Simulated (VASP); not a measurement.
SiSn2:

```
Si Sn
1.0
     3.24557    0.00000    0.00000
    -1.62279    2.81075    0.00000
     0.00000    0.00000   15.64029
Si Sn
2 4
Direct
  0.33333 0.66667 0.83333
  0.33333 0.66667 0.16667
  0.33333 0.66667 0.50000
  0.66667 0.33333 0.00000
  0.66667 0.33333 0.33333
  0.66667 0.33333 0.66667
```

| Item | Value |
| --- | --- |
| Program | VASP 6.6.1 |
| Task | relaxation of cell and atoms |
| Functional | PBE |
| Potentials or basis | VASP PAW PBE potentials, release 64 (Si, Sn_d) |
| Cutoff | 500 eV |
| k mesh | 6 × 6 × 1 |
| Occupations | gaussian, width 0.1 eV |
| Spin | no spin polarisation |

At the start: pressure 1.8 GPa; volume 23.78 Å³/atom.

Where does the relaxation end?

Over 23 steps the energy falls by 146.5 meV/atom and the volume is 23.66 Å³/atom (-0.5 %); space group P-6m2 (No. 187, to 0.1 Å) before and after.

Step by step:
| step | energy change (eV) | largest force (eV/Å) | pressure (GPa) | volume (Å³) |
| --- | --- | --- | --- | --- |
| 1 | 0.0000 | 0.9749 | 1.77 | 142.68 |
| 2 | -0.1209 | 0.8674 | -0.62 | 148.15 |
| 3 | -0.1502 | 0.7903 | -2.22 | 152.62 |
| 4 | -0.2491 | 0.7709 | -2.20 | 151.46 |
| 5 | -0.4561 | 0.3314 | -1.51 | 147.93 |
| 6 | -0.4757 | 0.4686 | -1.10 | 146.77 |
| 7 | -0.4745 | 0.7240 | -0.44 | 145.27 |
| 8 | -0.5746 | 1.0504 | 0.83 | 142.49 |
| 9 | -0.5763 | 1.0884 | 1.09 | 142.17 |
| 10 | -0.6861 | 0.6977 | 0.68 | 143.42 |
| 11 | -0.6883 | 0.6429 | 0.65 | 143.62 |
| 12 | -0.7620 | 0.3895 | -0.71 | 145.51 |
| 13 | -0.7967 | 0.3282 | -2.08 | 147.83 |
| 14 | -0.8512 | 0.2188 | -1.28 | 144.87 |
| 15 | -0.8639 | 0.0974 | -0.65 | 142.98 |
| 16 | -0.8640 | 0.0812 | -0.56 | 142.74 |
| 17 | -0.8743 | 0.1102 | 0.12 | 141.46 |
| 18 | -0.8744 | 0.1099 | 0.09 | 141.50 |
| 19 | -0.8755 | 0.0940 | 0.04 | 141.62 |
| 20 | -0.8777 | 0.0518 | -0.13 | 141.98 |
| 21 | -0.8769 | 0.0432 | -0.45 | 142.70 |
| 22 | -0.8782 | 0.0447 | -0.27 | 142.26 |
| 23 | -0.8790 | 0.0364 | -0.15 | 141.94 |

Final structure:
```
Si Sn
1.0
     3.42317    0.00000    0.00000
    -1.71158    2.96455    0.00000
     0.00000    0.00000   13.98658
Si Sn
2 4
Direct
  0.33333 0.66667 0.84473
  0.33333 0.66667 0.15527
  0.33333 0.66667 0.50000
  0.66667 0.33333 0.00000
  0.66667 0.33333 0.31301
  0.66667 0.33333 0.68698
```

Caveat: the k points lie up to 0.45 Å⁻¹ apart in the final cell, too coarse for converged energies and pressures of a metal.

Timing: the PBE cell relaxation behind this (6 atoms in its input) took 15 min of wall time on one MPI rank of Intel Xeon (Emerald Rapids). Command: `mpirun -np 1 vasp_std > vasp.out`. The host was shared with other jobs.
